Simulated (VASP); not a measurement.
# Be6S (P4/mmm) in VASP: a series of runs, part 2 of 2

VASP 6.6.1. The steps go on from the part before.

### 3 Single point, PBE

This run uses another cell than the first one, of 9.71 Å³/atom.

INCAR reads:

```
SYSTEM = Be6S
PREC     = Accurate       ! precision mode
ENCUT    = 600            ! plane-wave cutoff, eV
EDIFF    = 1E-6           ! SCF threshold, eV
ISMEAR   = 0              ! smearing method
SIGMA    = 0.1            ! smearing width, eV
LREAL    = .False.        ! projectors in reciprocal space
LASPH    = .True.         ! aspherical terms in the spheres
NELM     = 120            ! most SCF steps
ALGO     = Normal         ! electronic algorithm
ISIF     = 2              ! what is computed and relaxed
LWAVE    = .False.        ! write WAVECAR
LCHARG   = .False.        ! write CHGCAR
GGA      = PE             ! functional
NBANDS   = 18             ! bands
GGA_COMPAT= .False.
```

KPOINTS reads:

```
Automatic mesh
0
Gamma
  6 6 4
  0 0 0
```

POSCAR reads:

```
Be6S
1.0
    3.2342780647      0.0000000000      0.0000000000
    0.0000000000      3.2342780647      0.0000000000
    0.0000000000      0.0000000000      6.4985504056
Be S
6 1
Direct
    0.0000000000      0.5000000000      0.7316278907
    0.5000000000      0.0000000000      0.7316278907
    0.0000000000      0.5000000000      0.2683721093
    0.5000000000      0.0000000000      0.2683721093
    0.0000000000      0.0000000000      0.5000000000
    0.5000000000      0.5000000000      0.5000000000
    0.0000000000      0.0000000000      0.0000000000
```

Potentials or basis: VASP PAW PBE potentials, release 64 (Be, S).

Launch:

```bash
cat potpaw_PBE.64/Be/POTCAR potpaw_PBE.64/S/POTCAR > POTCAR
mpirun -np 1 vasp_std > vasp.out
```

OUTCAR:

```text
SYSTEM = Be6S
   PREC = Accurate
   ENCUT = 600
   EDIFF = 1E-6
   ISMEAR = 0
   LREAL = .False.
   LASPH = .True.
   NELM = 120
   ISIF = 2
   GGA = PE

 ion  position               nearest neighbor table
   1  0.000  0.500  0.732-   5 2.21   6 2.21   5 2.21   6 2.21   2 2.29   2 2.29   2 2.29   2 2.29
                             7 2.38   7 2.38
   2  0.500  0.000  0.732-   5 2.21   6 2.21   6 2.21   5 2.21   1 2.29   1 2.29   1 2.29   1 2.29
                             7 2.38   7 2.38
   3  0.000  0.500  0.268-   5 2.21   6 2.21   5 2.21   6 2.21   4 2.29   4 2.29   4 2.29   4 2.29
                             7 2.38   7 2.38
   4  0.500  0.000  0.268-   5 2.21   6 2.21   6 2.21   5 2.21   3 2.29   3 2.29   3 2.29   3 2.29
                             7 2.38   7 2.38
   5  0.000  0.000  0.500-   1 2.21   2 2.21   3 2.21   4 2.21   1 2.21   3 2.21   2 2.21   4 2.21
                             6 2.29   6 2.29   6 2.29   6 2.29
   6  0.500  0.500  0.500-   1 2.21   2 2.21   3 2.21   4 2.21   2 2.21   4 2.21   1 2.21   3 2.21
                             5 2.29   5 2.29   5 2.29   5 2.29
   7  0.000  0.000  0.000-   1 2.38   2 2.38   3 2.38   4 2.38   1 2.38   3 2.38   2 2.38   4 2.38

  LATTYP: Found a simple tetragonal cell.
 ALAT       =     3.2342780647
 C/A-ratio  =     2.0092738706

  Lattice vectors:

 A1 = (   3.2342780647,   0.0000000000,   0.0000000000)
 A2 = (   0.0000000000,   3.2342780647,   0.0000000000)
 A3 = (   0.0000000000,   0.0000000000,   6.4985504056)

Analysis of symmetry for initial positions (statically):
=====================================================================
 Subroutine PRICEL returns:
 Original cell was already a primitive cell.

 Routine SETGRP: Setting up the symmetry group for a
 simple tetragonal supercell.

 Subroutine GETGRP returns: Found 16 space group operations
 (whereof 16 operations were pure point group operations)
 out of a pool of 16 trial point group operations.

The static configuration has the point symmetry D_4h.

Analysis of symmetry for dynamics (positions and initial velocities):
=====================================================================
 Subroutine PRICEL returns:
 Original cell was already a primitive cell.

 Routine SETGRP: Setting up the symmetry group for a
 simple tetragonal supercell.

 Subroutine GETGRP returns: Found 16 space group operations
 (whereof 16 operations were pure point group operations)
 out of a pool of 16 trial point group operations.

The dynamic configuration has the point symmetry D_4h.

 Subroutine INISYM returns: Found 16 space group operations
 (whereof 16 operations are pure point group operations),
 and found     1 'primitive' translations

----------------------------------------------------------------------------------------

                                     Primitive cell

  volume of cell :      67.9784

  direct lattice vectors                    reciprocal lattice vectors
     3.234278065  0.000000000  0.000000000     0.309188010  0.000000000  0.000000000
     0.000000000  3.234278065  0.000000000     0.000000000  0.309188010  0.000000000
     0.000000000  0.000000000  6.498550406     0.000000000  0.000000000  0.153880471

  length of vectors
     3.234278065  3.234278065  6.498550406     0.309188010  0.309188010  0.153880471

  position of ions in fractional coordinates (direct lattice)
     0.000000000  0.500000000  0.731627891
     0.500000000  0.000000000  0.731627891
[... 47 lines left out ...]
  0.500000  0.000000  0.000000      2.000000
  0.166667  0.166667  0.000000      4.000000
  0.333333  0.166667  0.000000      8.000000
[... 16 lines left out ...]
  0.333333  0.000000  0.500000      4.000000
  0.500000  0.000000  0.500000      2.000000
 [... further k-points ...]
   k-points           NKPTS =     30   k-points in BZ     NKDIM =     30   number of bands    NBANDS=     18
   number of dos      NEDOS =    301   number of ions     NIONS =      7
   total plane-waves  NPLWV =  42336
   dimension x,y,z NGX =    28 NGY =   28 NGZ =   54
   dimension x,y,z NGXF=    56 NGYF=   56 NGZF=  108
   ions per type =               6   1
   NGX,Y,Z   is equivalent  to a cutoff of  14.39, 14.39, 13.81 a.u.
   NGXF,Y,Z  is equivalent  to a cutoff of  28.78, 28.78, 27.63 a.u.
 SYSTEM =  Be6S
   PREC   = accura    normal or accurate (medium, high low for compatibility)
   ISTART =      0    job   : 0-new  1-cont  2-samecut
   ICHARG =      2    charge: 1-file 2-atom 10-const
   ISPIN  =      1    spin polarized calculation?
   LNONCOLLINEAR =      F non collinear calculations
   LSORBIT =      F    spin-orbit coupling
   LASPH  =      T    aspherical Exc in radial PAW
   ENCUT  =  600.0 eV  44.10 Ry    6.64 a.u.   6.46  6.46 12.98*2*pi/ulx,y,z
   NELM   =    120;   NELMIN=  2; NELMDL= -5     # of ELM steps
   EDIFF  = 0.1E-05   stopping-criterion for ELM
   LREAL  =      F    real-space projection
   EDIFFG = 0.1E-04   stopping-criterion for IOM
   NSW    =      0    number of steps for IOM
   IBRION =     -1    ionic relax: 0-MD 1-quasi-New 2-CG
   NFREE  =      0    steps in history (QN), initial steepest desc. (CG)
   ISIF   =      2    stress and relaxation
   ISYM   =      2    0-nonsym 1-usesym 2-fastsym
   POTIM  = 0.5000    time-step for ionic-motion
   TEBEG  =    0.0;   TEEND  =   0.0 temperature during run
   PSTRESS=    0.0 pullay stress
   NELECT =      18.0000    total number of electrons
   NUPDOWN=      -1.0000    fix difference up-down
   EMIN   =  10.00;   EMAX   =-10.00  energy-range for DOS
   EFERMI =   0.00;   METHOD = LEGACY
   ISMEAR =     0;   SIGMA  =   0.10  broadening in eV -4-tet -1-fermi 0-gaus
   EFERMI_NEDOS =   21; number of points for ismear=-14 and -15
   IALGO  =     38    algorithm
   IMIX   =      4    mixing-type and parameters
     AMIX     =   0.40;   BMIX     =  1.00
     AMIX_MAG =   1.60;   BMIX_MAG =  1.00
  volume/ion in A,a.u.               =       9.71        65.53
  Fermi-wavevector in a.u.,A,eV,Ry     =   1.051256  1.986586 15.036339  1.105140
  Thomas-Fermi vector in A             =   2.186292
   LORBIT       =      0    0 simple, 1 ext, 2 COOP (PROOUT), +10 PAW based schemes
   GGA     = PE    functional components
   LHFCALC =     F    Hartree Fock is set to
   AEXX    =    0.0000 exact exchange contribution
   IVDW    =     0    specifies the selected vdW correction
   LEPSILON=     F    determine dielectric tensor
   LRPA    =     F    only Hartree local field effects (RPA)
 non-spin polarized calculation
 Gauss-broadening in eV      SIGMA  =   0.10
  energy-cutoff  :      600.00
  volume of cell :       67.98
 maximum number of plane-waves:      2286
 NGX is ok and might be reduce to    28

 number of electron      18.0000000 magnetization

 Free energy of the ion-electron system (eV)
  ---------------------------------------------------
  ext. energy  EPLUGINS =         0.00000000
  ---------------------------------------------------
  free energy    TOTEN  =       -25.93357243 eV

  energy without entropy =      -25.92414400  energy(sigma->0) =      -25.92885821

 E-fermi :   6.7968     XC(G=0): -10.3613

 val. band max:        6.7534207231   @ k =   0.3333   0.0000   0.5000
 cond. band min:       6.8663283081   @ k =   0.5000   0.5000   0.2500
 fundamental gap:      0.1129075849
 Fermi energy:         6.7968186931

 k-point     1 :       0.0000    0.0000    0.0000
  band No.  band energies     occupation
      1      -8.6781      2.00000
      2      -3.0086      2.00000
      3      -2.2677      2.00000
      4       3.3349      2.00000
      5       3.4728      2.00000
      6       3.4728      2.00000
[... 481 lines left out ...]
      5       1.9266      2.00000
      6       3.1560      2.00000
[... 10 lines left out ...]
     17      13.5879      0.00000
     18      14.4240      0.00000

 [... further k-points ...]
[... 5 lines left out ...]
  --------------------------------------------------------------------------------------
  -------------------------------------------------------------------------------------
  Total        0.1217865      0.1217865     -0.4369195      0.0000000      0.0000000      0.0000000
  in kB        2.8703742      2.8703742    -10.2977126      0.0000000      0.0000000      0.0000000
  external PRESSURE =      -1.5189880 kB  Pullay stress =       0.0000000 kB

 VOLUME and BASIS-vectors are now :
 -----------------------------------------------------------------------------
  energy-cutoff  :      600.00
  volume of cell :       67.98
      direct lattice vectors                 reciprocal lattice vectors
     3.234278065  0.000000000  0.000000000     0.309188010  0.000000000  0.000000000
     0.000000000  3.234278065  0.000000000     0.000000000  0.309188010  0.000000000
     0.000000000  0.000000000  6.498550406     0.000000000  0.000000000  0.153880471

 POSITION                                       TOTAL-FORCE (eV/Angst)
 -----------------------------------------------------------------------------------
      0.00000      1.61714      4.75452         0.000000      0.000000     -0.001694
      1.61714      0.00000      4.75452        -0.000000      0.000000     -0.001694
      0.00000      1.61714      1.74403        -0.000000      0.000000      0.001694
      1.61714      0.00000      1.74403        -0.000000     -0.000000      0.001694
      0.00000      0.00000      3.24928        -0.000000      0.000000      0.000000
      1.61714      1.61714      3.24928        -0.000000      0.000000      0.000000
      0.00000      0.00000      0.00000        -0.000000      0.000000      0.000000
 -----------------------------------------------------------------------------------
    total drift:                               -0.000000      0.000000      0.000000

  FREE ENERGIE OF THE ION-ELECTRON SYSTEM (eV)
  ---------------------------------------------------
  free  energy   TOTEN  =       -25.9335724250 eV

  energy  without entropy=      -25.9241440036  energy(sigma->0) =      -25.92885821
```

Run time: 64 s. Hardware: 1 thread of Intel Xeon 8481C, shared host; peak memory 0.2 GiB.

What came out:

| Quantity | Value |
| --- | --- |
| Free energy | -25.9336 eV |
| Pressure | -0.2 GPa |
| Band gap on the k mesh | zero (bands 9 and 10 overlap by 2.82 eV) |

Levels at points of the mesh, in eV from the Fermi level:
```tsv
k point	band 5	band 6	band 7	band 8	band 9	band 10	band 11	band 12	band 13	band 14
(0.00, 0.00, 0.00)	-3.32	-3.32	-0.35	-0.35	0.09	1.04	1.04	3.03	3.58	3.67
(0.50, 0.00, 0.00)	-6.31	-4.99	-2.23	-0.77	1.86	2.02	2.12	2.50	2.67	3.87
(0.50, 0.50, 0.00)	-5.05	-5.05	-4.98	-3.93	-3.69	-0.17	-0.17	0.96	1.90	4.52
(0.00, 0.00, 0.50)	-3.04	-3.04	-1.57	-1.57	1.74	3.15	3.29	3.29	3.29	3.53
(0.50, 0.00, 0.50)	-4.87	-3.64	-3.04	-2.16	-1.18	1.70	2.02	4.04	4.29	5.80
(0.50, 0.50, 0.50)	-5.31	-5.31	-4.70	-4.15	-2.66	-0.96	1.11	1.11	2.21	2.21
```

### 4 Single point, PBE

This run uses another cell than the first one, of 13.26 Å³/atom.

INCAR reads:

```
SYSTEM = Be6S
ALGO = Normal ; EDIFF = 1E-6
ENCUT = 600 ; GGA = PE
GGA_COMPAT = .False. ; ISIF = 2
ISMEAR = 0 ; LASPH = .True.
LCHARG = .True. ; LELF = .True.
LREAL = .False. ; LVHAR = .True.
LWAVE = .False. ; NBANDS = 18
NELM = 120 ; PREC = Accurate
SIGMA = 0.2
```

KPOINTS reads:

```
k-points
0
Gamma
  4 4 4
  0 0 0
```

POSCAR reads:

```
Be6S
1.0
    4.8733534126      0.0000000000      0.0000000000
    0.0000000000      4.8733534126      0.0000000000
    0.0000000000      0.0000000000      3.9090038163
Be S
6 1
Direct
    0.8007659859      0.5000000000      0.5000000000
    0.1992340141      0.5000000000      0.5000000000
    0.5000000000      0.8007659859      0.5000000000
    0.5000000000      0.1992340141      0.5000000000
    0.0000000000      0.5000000000      0.0000000000
    0.5000000000      0.0000000000      0.0000000000
    0.0000000000      0.0000000000      0.0000000000
```

Launch:

```bash
cat potpaw_PBE.64/Be/POTCAR potpaw_PBE.64/S/POTCAR > POTCAR
mpirun -np 1 vasp_std > vasp.out
```

Wall time 52 s (1 thread of Intel Xeon 8481C, shared host); peak memory 0.22 GiB.

It converged, with:

- Free energy: -19.6567 eV
- Pressure: 0.2 GPa
- Largest force: 0.007 eV/Å
- Band gap on the k mesh: zero (bands 9 and 10 overlap by 2.33 eV)

Forces on the atoms (eV/Å):
```
Be   0.007  0.000  0.000
Be  -0.007  0.000  0.000
Be   0.000  0.007  0.000
Be   0.000 -0.007  0.000
Be   0.000  0.000  0.000
Be   0.000  0.000  0.000
S    0.000  0.000  0.000
```

Stress tensor (GPa, compression positive):
```
0.30 0.00 0.00
0.00 0.30 0.00
0.00 0.00 0.09
```

Levels at points of the mesh, in eV from the Fermi level:
| k point | band 6 | band 7 | band 8 | band 9 | band 10 | band 11 | band 12 | band 13 |
| --- | --- | --- | --- | --- | --- | --- | --- | --- |
| (0.00, 0.00, 0.00) | -2.97 | -1.81 | 0.07 | 0.07 | 0.58 | 0.99 | 1.76 | 2.92 |
| (0.50, 0.00, 0.00) | -2.25 | -1.37 | -0.87 | -0.46 | 0.49 | 0.98 | 2.06 | 3.65 |
| (0.50, 0.50, 0.00) | -0.77 | -0.49 | -0.49 | -0.33 | -0.33 | 2.34 | 2.34 | 2.40 |
| (0.00, 0.00, 0.50) | -2.96 | -2.68 | -1.35 | -0.94 | -0.94 | -0.33 | 1.73 | 1.73 |
| (0.50, 0.00, 0.50) | -2.27 | -2.17 | -1.38 | -0.01 | 0.08 | 0.44 | 0.52 | 1.87 |
| (0.50, 0.50, 0.50) | -4.28 | -4.17 | -2.45 | 1.39 | 1.39 | 2.03 | 2.53 | 2.53 |

Caveat: the k points lie up to 0.40 Å⁻¹ apart, too coarse for converged energies and pressures of a metal.

### 5 Overview

| task | cell | k mesh | smearing | gap on the mesh (eV) | pressure (GPa) | largest force (eV/Å) |
| --- | --- | --- | --- | --- | --- | --- |
| relaxation of cell and atoms | relaxed from a = 3.478, b = 3.478, c = 6.431 Å, 7 atoms, atomic positions A | 5 × 5 × 3 | gaussian 0.2 eV | none | 0.5 | 0.02 |
| single point | a = 3.234, b = 3.234, c = 6.499 Å, 7 atoms, atomic positions B | 6 × 6 × 4 | gaussian 0.1 eV | none | -0.2 | - |
| single point | a = 4.873, b = 4.873, c = 3.909 Å, 7 atoms, atomic positions C | 4 × 4 × 4 | gaussian 0.2 eV | none | 0.2 | 0.01 |

Alike in all rows: level PBE; potentials or basis VASP PAW PBE potentials, release 64 (Be, S); no spin polarisation; cutoff (eV) 600.

Caveats: some runs use coarse meshes.

Total energies depend on the potentials used, so only differences within one code and one set of settings carry meaning.

The gap in the log of VASP goes by the Fermi energy; the results here count the filled bands.